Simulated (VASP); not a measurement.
# ZnO (P6_3mc) in VASP: single point with LDA

Aim: the single point of ZnO with LDA.

Program: VASP 6.6.1. These are calculated values, not measurements. Logs are shortened: lines on timing, memory, paths and dates and some standing lists are left out, and cuts for length are marked.

## (1) The cell of the first run

Symmetry: P6_3mc, No. 186, hexagonal system. Conventional cell: a = 3.249 Å, b = 3.249 Å, c = 5.206 Å, α = 90.00°, β = 90.00°, γ = 120.00°. Zn (site symmetry 3m) has 4 O at 1.97 to 1.98 Å within 2.6 Å. Within 2.6 Å of O (site symmetry 3m) lie 4 Zn at 1.97 to 1.98 Å.

## (2) Single point, LDA

INCAR

```
PREC = Accurate
ENCUT = 600
EDIFF = 1E-6
ISMEAR = 0
SIGMA = 0.01
LREAL = F
LASPH = T
NELM = 120
ALGO = Normal
ISIF = 2
LWAVE = F
LCHARG = F
GGA = CA
NBANDS = 26
GGA_COMPAT = F
```

KPOINTS

```
Automatic mesh
0
Gamma
  8 8 4
```

POSCAR

```
ZnO
1.0
    3.2493080000      0.0000000000      0.0000000000
   -1.6246540000      2.8139832727      0.0000000000
    0.0000000000      0.0000000000      5.2057090000
Zn O
2 2
Direct
    0.3333333333      0.6666666667      0.5000000000
    0.6666666667      0.3333333333      0.0000000000
    0.6666666667      0.3333333333      0.3790100000
    0.3333333333      0.6666666667      0.8790100000
```

Potentials or basis: VASP PAW LDA potentials, release 64 (Zn, O).

Command:

```console
$ cat potpaw_LDA.64/Zn/POTCAR potpaw_LDA.64/O/POTCAR > POTCAR
$ mpirun -np 1 vasp_std > vasp.out
```

OUTCAR:

```text
PREC = Accurate
   ENCUT = 600
   EDIFF = 1E-6
   ISMEAR = 0
   LREAL = F
   LASPH = T
   NELM = 120
   ISIF = 2
   GGA = CA

 ion  position               nearest neighbor table
   1  0.333  0.667  0.500-   4 1.97   3 1.98   3 1.98   3 1.98
   2  0.667  0.333  0.000-   3 1.97   4 1.98   4 1.98   4 1.98
   3  0.667  0.333  0.379-   2 1.97   1 1.98   1 1.98   1 1.98
   4  0.333  0.667  0.879-   1 1.97   2 1.98   2 1.98   2 1.98

  LATTYP: Found a hexagonal cell.
 ALAT       =     3.2493080000
 C/A-ratio  =     1.6020977390

  Lattice vectors:

 A1 = (   3.2493080000,   0.0000000000,   0.0000000000)
 A2 = (  -1.6246540000,   2.8139832727,   0.0000000000)
 A3 = (   0.0000000000,   0.0000000000,   5.2057090000)

Analysis of symmetry for initial positions (statically):
=====================================================================
 Subroutine PRICEL returns:
 Original cell was already a primitive cell.

 Routine SETGRP: Setting up the symmetry group for a
 hexagonal supercell.

 Subroutine GETGRP returns: Found 12 space group operations
 (whereof  6 operations were pure point group operations)
 out of a pool of 24 trial point group operations.

The static configuration has the point symmetry C_3v.
 The point group associated with its full space group is C_6v.

Analysis of symmetry for dynamics (positions and initial velocities):
=====================================================================
 Subroutine PRICEL returns:
 Original cell was already a primitive cell.

 Routine SETGRP: Setting up the symmetry group for a
 hexagonal supercell.

 Subroutine GETGRP returns: Found 12 space group operations
 (whereof  6 operations were pure point group operations)
 out of a pool of 24 trial point group operations.

The dynamic configuration has the point symmetry C_3v.
 The point group associated with its full space group is C_6v.

 Subroutine INISYM returns: Found 12 space group operations
 (whereof  6 operations are pure point group operations),
 and found     1 'primitive' translations

----------------------------------------------------------------------------------------

                                     Primitive cell

  volume of cell :      47.5984

  direct lattice vectors                    reciprocal lattice vectors
     3.249308000  0.000000000  0.000000000     0.307757836  0.177684070  0.000000000
    -1.624654000  2.813983273  0.000000000     0.000000000  0.355368139  0.000000000
     0.000000000  0.000000000  5.205709000     0.000000000  0.000000000  0.192096792

  length of vectors
     3.249308000  3.249308000  5.205709000     0.355368139  0.355368139  0.192096792

  position of ions in fractional coordinates (direct lattice)
     0.333333333  0.666666667  0.500000000
     0.666666667  0.333333333  0.000000000
     0.666666667  0.333333333  0.379010000
     0.333333333  0.666666667  0.879010000

  ion indices of the primitive-cell ions
   primitive index   ion index
                 1           1
                 2           2
                 3           3
                 4           4

----------------------------------------------------------------------------------------

 KPOINTS: Automatic mesh

Automatic generation of k-mesh.
 Grid dimensions read from file:
 generate k-points for:    8    8    4

 Generating k-lattice:

  Cartesian coordinates                     Fractional coordinates (reciprocal lattice)
     0.038469730  0.022210509  0.000000000     0.125000000  0.000000000  0.000000000
     0.000000000  0.044421017  0.000000000     0.000000000  0.125000000  0.000000000
     0.000000000  0.000000000  0.048024198     0.000000000  0.000000000  0.250000000

  Length of vectors
     0.044421017  0.044421017  0.048024198

  Shift w.r.t. Gamma in fractional coordinates (k-lattice)
     0.000000000  0.000000000  0.000000000

 Subroutine IBZKPT returns following result:
 ===========================================

 Found     30 irreducible k-points:

 Following reciprocal coordinates:
            Coordinates               Weight
  0.000000  0.000000  0.000000      1.000000
  0.125000 -0.000000  0.000000      6.000000
  0.250000 -0.000000  0.000000      6.000000
  0.375000 -0.000000  0.000000      6.000000
  0.500000 -0.000000  0.000000      3.000000
  0.125000  0.125000  0.000000      6.000000
[... 16 lines left out ...]
  0.250000 -0.000000  0.500000      6.000000
  0.375000 -0.000000  0.500000      6.000000
 [... further k-points ...]
   k-points           NKPTS =     30   k-points in BZ     NKDIM =     30   number of bands    NBANDS=     26
   number of dos      NEDOS =    301   number of ions     NIONS =      4
   total plane-waves  NPLWV =  32928
   dimension x,y,z NGX =    28 NGY =   28 NGZ =   42
   dimension x,y,z NGXF=    56 NGYF=   56 NGZF=   84
   ions per type =               2   2
   NGX,Y,Z   is equivalent  to a cutoff of  14.33, 14.33, 13.41 a.u.
   NGXF,Y,Z  is equivalent  to a cutoff of  28.65, 28.65, 26.83 a.u.
 SYSTEM =  unknown system
   PREC   = accura    normal or accurate (medium, high low for compatibility)
   ISTART =      0    job   : 0-new  1-cont  2-samecut
   ICHARG =      2    charge: 1-file 2-atom 10-const
   ISPIN  =      1    spin polarized calculation?
   LNONCOLLINEAR =      F non collinear calculations
   LSORBIT =      F    spin-orbit coupling
   LASPH  =      T    aspherical Exc in radial PAW
   ENCUT  =  600.0 eV  44.10 Ry    6.64 a.u.   6.49  6.49 10.40*2*pi/ulx,y,z
   NELM   =    120;   NELMIN=  2; NELMDL= -5     # of ELM steps
   EDIFF  = 0.1E-05   stopping-criterion for ELM
   LREAL  =      F    real-space projection
   EDIFFG = 0.1E-04   stopping-criterion for IOM
   NSW    =      0    number of steps for IOM
   IBRION =     -1    ionic relax: 0-MD 1-quasi-New 2-CG
   NFREE  =      0    steps in history (QN), initial steepest desc. (CG)
   ISIF   =      2    stress and relaxation
   ISYM   =      2    0-nonsym 1-usesym 2-fastsym
   POTIM  = 0.5000    time-step for ionic-motion
   TEBEG  =    0.0;   TEEND  =   0.0 temperature during run
   PSTRESS=    0.0 pullay stress
   NELECT =      36.0000    total number of electrons
   NUPDOWN=      -1.0000    fix difference up-down
   EMIN   =  10.00;   EMAX   =-10.00  energy-range for DOS
   EFERMI =   0.00;   METHOD = LEGACY
   ISMEAR =     0;   SIGMA  =   0.01  broadening in eV -4-tet -1-fermi 0-gaus
   EFERMI_NEDOS =   21; number of points for ismear=-14 and -15
   IALGO  =     38    algorithm
   IMIX   =      4    mixing-type and parameters
     AMIX     =   0.40;   BMIX     =  1.00
     AMIX_MAG =   1.60;   BMIX_MAG =  1.00
  volume/ion in A,a.u.               =      11.90        80.30
  Fermi-wavevector in a.u.,A,eV,Ry     =   1.491574  2.818667 30.270160  2.224794
  Thomas-Fermi vector in A             =   2.604212
   LORBIT       =      0    0 simple, 1 ext, 2 COOP (PROOUT), +10 PAW based schemes
   GGA     = CA    functional components
   LHFCALC =     F    Hartree Fock is set to
   AEXX    =    0.0000 exact exchange contribution
   IVDW    =     0    specifies the selected vdW correction
   LEPSILON=     F    determine dielectric tensor
   LRPA    =     F    only Hartree local field effects (RPA)
 non-spin polarized calculation
 Gauss-broadening in eV      SIGMA  =   0.01
  energy-cutoff  :      600.00
  volume of cell :       47.60
 maximum number of plane-waves:      1616
 NGX is ok and might be reduce to    28

 number of electron      36.0000008 magnetization

 Free energy of the ion-electron system (eV)
  ---------------------------------------------------
  ext. energy  EPLUGINS =         0.00000000
  ---------------------------------------------------
  free energy    TOTEN  =       -21.12560343 eV

  energy without entropy =      -21.12560343  energy(sigma->0) =      -21.12560343

 E-fermi :   0.9815     XC(G=0): -11.4632

 val. band max:        0.8738945626   @ k =   0.0000   0.0000   0.0000
 cond. band min:       1.6171105898   @ k =   0.0000   0.0000   0.0000
 fundamental gap:      0.7432160273
 Fermi energy:         0.9814918679

 k-point     1 :       0.0000    0.0000    0.0000
  band No.  band energies     occupation
      1     -16.9251      2.00000
      2     -16.1481      2.00000
      3      -4.8911      2.00000
      4      -4.8911      2.00000
      5      -4.8535      2.00000
      6      -4.8222      2.00000
[... 18 lines left out ...]
     25      14.7986      0.00000
     26      14.7986      0.00000

 k-point     2 :       0.1250   -0.0000    0.0000
  band No.  band energies     occupation
      1     -16.8359      2.00000
      2     -16.1096      2.00000
      3      -4.9876      2.00000
      4      -4.8432      2.00000
      5      -4.8044      2.00000
      6      -4.7347      2.00000
[... 18 lines left out ...]
     25      14.9349      0.00000
     26      14.9635      0.00000

 k-point     3 :       0.2500   -0.0000    0.0000
  band No.  band energies     occupation
      1     -16.6053      2.00000
      2     -16.0240      2.00000
      3      -5.1521      2.00000
      4      -4.8061      2.00000
      5      -4.7400      2.00000
      6      -4.6244      2.00000
[... 18 lines left out ...]
     25      14.0040      0.00000
     26      14.8587      0.00000

 k-point     4 :       0.3750   -0.0000    0.0000
  band No.  band energies     occupation
      1     -16.3378      2.00000
      2     -15.9627      2.00000
      3      -5.1969      2.00000
      4      -4.8652      2.00000
      5      -4.6644      2.00000
      6      -4.4167      2.00000
[... 18 lines left out ...]
     25      14.0119      0.00000
     26      14.7844      0.00000

 k-point     5 :       0.5000   -0.0000    0.0000
  band No.  band energies     occupation
      1     -16.1994      2.00000
      2     -15.9611      2.00000
      3      -5.1278      2.00000
      4      -4.9272      2.00000
      5      -4.6428      2.00000
      6      -4.2663      2.00000
[... 18 lines left out ...]
     25      13.8733      0.00000
     26      14.8911      0.00000

 k-point     6 :       0.1250    0.1250    0.0000
  band No.  band energies     occupation
      1     -16.6757      2.00000
      2     -16.0476      2.00000
      3      -5.0695      2.00000
      4      -4.8593      2.00000
      5      -4.7341      2.00000
      6      -4.6925      2.00000
[... 427 lines left out ...]
 k-point    21 :       0.0000    0.0000    0.5000
  band No.  band energies     occupation
      1     -16.5483      2.00000
      2     -16.5483      2.00000
      3      -5.1182      2.00000
      4      -5.1182      2.00000
      5      -4.8204      2.00000
      6      -4.8204      2.00000
[... 18 lines left out ...]
     25      13.8115      0.00000
     26      13.8115      0.00000

 k-point    22 :       0.1250   -0.0000    0.5000
  band No.  band energies     occupation
      1     -16.4813      2.00000
      2     -16.4813      2.00000
      3      -5.1652      2.00000
      4      -5.1652      2.00000
      5      -4.7748      2.00000
      6      -4.7748      2.00000
[... 18 lines left out ...]
     25      13.9473      0.00000
     26      13.9473      0.00000

 k-point    23 :       0.2500   -0.0000    0.5000
  band No.  band energies     occupation
      1     -16.3154      2.00000
      2     -16.3154      2.00000
      3      -5.2596      2.00000
      4      -5.2596      2.00000
      5      -4.6422      2.00000
      6      -4.6422      2.00000
[... 18 lines left out ...]
     25      14.1926      0.00000
     26      14.1926      0.00000

 k-point    24 :       0.3750   -0.0000    0.5000
  band No.  band energies     occupation
      1     -16.1432      2.00000
      2     -16.1432      2.00000
      3      -5.3128      2.00000
      4      -5.3128      2.00000
      5      -4.4669      2.00000
      6      -4.4669      2.00000
[... 18 lines left out ...]
     25      14.3280      0.00000
     26      14.3280      0.00000

 [... further k-points ...]

------------------------ aborting loop because EDIFF is reached ----------------------------------------

  FORCE on cell =-STRESS in cart. coord.  units (eV):
  Direction    XX          YY          ZZ          XY          YZ          ZX
  --------------------------------------------------------------------------------------
  -------------------------------------------------------------------------------------
  Total       -2.0437038     -2.0437038     -1.5111493      0.0000000      0.0000000      0.0000000
  in kB      -68.7917350    -68.7917350    -50.8657776      0.0000000      0.0000000      0.0000000
  external PRESSURE =     -62.8164158 kB  Pullay stress =       0.0000000 kB

 VOLUME and BASIS-vectors are now :
 -----------------------------------------------------------------------------
  energy-cutoff  :      600.00
  volume of cell :       47.60
      direct lattice vectors                 reciprocal lattice vectors
     3.249308000  0.000000000  0.000000000     0.307757836  0.177684070  0.000000000
    -1.624654000  2.813983273  0.000000000     0.000000000  0.355368139  0.000000000
     0.000000000  0.000000000  5.205709000     0.000000000  0.000000000  0.192096792

 POSITION                                       TOTAL-FORCE (eV/Angst)
 -----------------------------------------------------------------------------------
     -0.00000      1.87599      2.60285        -0.000000     -0.000000     -0.055637
      1.62465      0.93799      0.00000         0.000000     -0.000000     -0.055637
      1.62465      0.93799      1.97302         0.000000     -0.000000      0.055637
     -0.00000      1.87599      4.57587        -0.000000      0.000000      0.055637
 -----------------------------------------------------------------------------------
    total drift:                                0.000000      0.000000     -0.000662

  FREE ENERGIE OF THE ION-ELECTRON SYSTEM (eV)
  ---------------------------------------------------
  free  energy   TOTEN  =       -21.1256034312 eV

  energy  without entropy=      -21.1256034312  energy(sigma->0) =      -21.12560343
```

It took 43 s on 1 thread of Intel Xeon (Emerald Rapids), shared host; peak memory 0.17 GiB.

What came out:

- Free energy: -21.1256 eV
- Pressure: -6.3 GPa
- Largest force: 0.056 eV/Å
- Band gap on the k mesh: 0.74 eV

Forces on the atoms (eV/Å):
```
Zn   0.000  0.000 -0.056
Zn   0.000  0.000 -0.056
O    0.000  0.000  0.056
O    0.000  0.000  0.056
```

Stress tensor (GPa, compression positive):
```
-6.88  0.00  0.00
 0.00 -6.88  0.00
 0.00  0.00 -5.09
```

Levels at points of the mesh, in eV from the valence-band top:
```tsv
k point	band 14	band 15	band 16	band 17	band 18	band 19	band 20	band 21	band 22	band 23
(0.00, 0.00, 0.00)	-0.82	-0.82	-0.07	0.00	0.00	0.74	5.09	8.13	12.64	12.64
(0.50, 0.00, 0.00)	-3.58	-2.87	-2.31	-1.31	-0.83	5.68	6.70	7.46	8.34	10.49
(0.00, 0.00, 0.50)	-2.26	-0.41	-0.41	-0.41	-0.41	3.39	3.39	9.93	9.93	12.94
(0.50, 0.00, 0.50)	-3.81	-1.52	-1.52	-1.37	-1.37	5.58	5.58	8.30	8.30	11.13
```

Caveat: the cell stands under tension; semilocal functionals underestimate gaps, and a narrow one can read as zero. As with any semilocal functional, this LDA gap is likely too small.
